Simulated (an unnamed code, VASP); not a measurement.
**Two plane-wave programs on GePt**

The input INCAR:

```
SYSTEM = GePt
ALGO     = Normal         ! electronic algorithm
EDIFF    = 1E-6           ! SCF threshold, eV
ENCUT    = 500            ! plane-wave cutoff, eV
GGA      = PS             ! functional
GGA_COMPAT= .False.      
ISIF     = 2              ! what is computed and relaxed
ISMEAR   = 0              ! smearing method
LASPH    = .True.         ! aspherical terms in the spheres
LCHARG   = .False.        ! write CHGCAR
LREAL    = .False.        ! projectors in reciprocal space
LWAVE    = .False.        ! write WAVECAR
NBANDS   = 58             ! bands
NELM     = 120            ! most SCF steps
PREC     = Accurate       ! precision mode
SIGMA    = 0.1            ! smearing width, eV
```

KPOINTS

```
k-points
0
Gamma
  4 6 4
  0 0 0
```

The input POSCAR:

```
GePt
1.0
    5.4835120223      0.0000000000      0.0000000000
    0.0000000000      3.5518926887      0.0000000000
    0.0000000000      0.0000000000      5.9259090814
Pt Ge
4 4
Direct
    0.9929865360      0.7500000000      0.1888713152
    0.0070134640      0.2500000000      0.8111286848
    0.5070134640      0.2500000000      0.6888713152
    0.4929865360      0.7500000000      0.3111286848
    0.8116425492      0.7500000000      0.5883967042
    0.1883574508      0.2500000000      0.4116032958
    0.6883574508      0.2500000000      0.0883967042
    0.3116425492      0.7500000000      0.9116032958
```

Input for the unnamed code:

```yaml
crystal:
  lattice:
    - [5.4835120223, 0.0, 0.0]
    - [0.0, 3.5518926887, 0.0]
    - [0.0, 0.0, 5.9259090814]
  atoms:
    - { symbol: Pt, position: [0.992986536, 0.75, 0.1888713152] }
    - { symbol: Pt, position: [0.007013464, 0.25, 0.8111286848] }
    - { symbol: Pt, position: [0.507013464, 0.25, 0.6888713152] }
    - { symbol: Pt, position: [0.492986536, 0.75, 0.3111286848] }
    - { symbol: Ge, position: [0.8116425492, 0.75, 0.5883967042] }
    - { symbol: Ge, position: [0.1883574508, 0.25, 0.4116032958] }
    - { symbol: Ge, position: [0.6883574508, 0.25, 0.0883967042] }
    - { symbol: Ge, position: [0.3116425492, 0.75, 0.9116032958] }
basis:
  ecutwfc: 420
kpoints:
  mp_grid: { grid: [4, 6, 4] }
hamiltonian:
  xc: pbesol
scf:
  occupations: { method: gaussian, width: 0.1 }
output:
  forces: true
  stress: true
  eigenvalues: true
```

Alike in both runs: task single point; functional PBEsol; k mesh 4 × 6 × 4; occupations gaussian, width 0.1 eV; no spin polarisation.

|  | VASP | unnamed code |
| --- | --- | --- |
| version | VASP 6.6.1 | unnamed code |
| potentials or method | VASP PAW PBE potentials, release 64 (Pt, Ge_d) | scalar-relativistic, plane waves, PAW |
| plane-wave cutoff (eV) | 500 | 420 |
| valence electrons in the cell | 96 | 128 |

|  | VASP | unnamed code | unnamed code less VASP |
| --- | --- | --- | --- |
| gap on the k mesh at the Fermi level (eV) | none | none | - |
| pressure (GPa) | 27.8 | 27.7 | -0.14 |
| traceless stress, the component that is largest in VASP (GPa) | -2.80 | -2.75 | +0.045 |
| rms of the force components (eV/Å) | 0.335 | 0.332 | -0.0038 |

VASP's potentials were made for PBE, not for PBEsol. Atom by atom the forces differ by 0.004 eV/Å (rms over components). A gap of «none» marks a metal or a gap that the smearing closes. VASP's potentials hold 96 valence electrons a cell and the unnamed code's 128, so a difference there can come from the potentials and not from the codes.

Neither program's run includes spin-orbit coupling.

Run times:

- unnamed code: 10 s of wall time on 2 threads of an Arm Neoverse V1, started by `dft run input.yaml --threads 2 --pin off --max-ram 5120MiB --backend cpu --events-out ev --progress --plain --runs-dir out`.

Each time is that of a single run on a host shared with other jobs, which can slow it. A run may also have computed things that aren't shown. The unnamed code was a development build.
